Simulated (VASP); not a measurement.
Write the native input for VASP 6.6.1 that does the following.

```yaml
Task: single point
Functional: PBE
Potentials_or_basis: VASP PAW PBE potentials, release 64 (Zr_sv, O)
Cutoff: 600 eV
k_mesh: 8 × 8 × 8
Occupations: fermi-dirac, width 0.02 eV
Spin: no spin polarisation
Dipole_correction: no
Further_INCAR_settings: ALGO = Normal; EDIFF = 1e-06; NBANDS = 19
```

The structure of ZrO2 lies in POSCAR:

```
ZrO2
1.0
    0.0000000000      2.5450727058      2.5450727058
    2.5450727058      0.0000000000      2.5450727058
    2.5450727058      2.5450727058      0.0000000000
Zr O
1 2
Direct
    0.0000000000      0.0000000000      0.0000000000
    0.7500000000      0.7500000000      0.7500000000
    0.2500000000      0.2500000000      0.2500000000
```

These files were run (other wordings do the same):

INCAR

```
SYSTEM = ZrO2
ALGO = Normal ; EDIFF = 1E-6
ENCUT = 600 ; GGA = PE
GGA_COMPAT = .FALSE. ; ISIF = 2
ISMEAR = -1 ; LASPH = .TRUE.
LCHARG = .FALSE. ; LREAL = .FALSE.
LWAVE = .FALSE. ; NBANDS = 19
NELM = 120 ; PREC = Accurate
SIGMA = 0.02
```

KPOINTS

```
k-points
0
G
  8 8 8
  0 0 0
```

Potentials or basis: VASP PAW PBE potentials, release 64 (Zr_sv, O).

The run is started by

```bash
$ cat potpaw_PBE.64/Zr_sv/POTCAR potpaw_PBE.64/O/POTCAR > POTCAR
$ mpirun -np 1 vasp_std > vasp.out
```

Results of the run:

- Pressure: 3.8 GPa
- Band gap on the k mesh: 3.35 eV (least direct gap 3.80 eV)

Caveat: the cell stands under pressure.

It used 62 s of CPU time on 1 thread of AMD EPYC 7R43 64-Core Processor (Zen 3) (shared host).
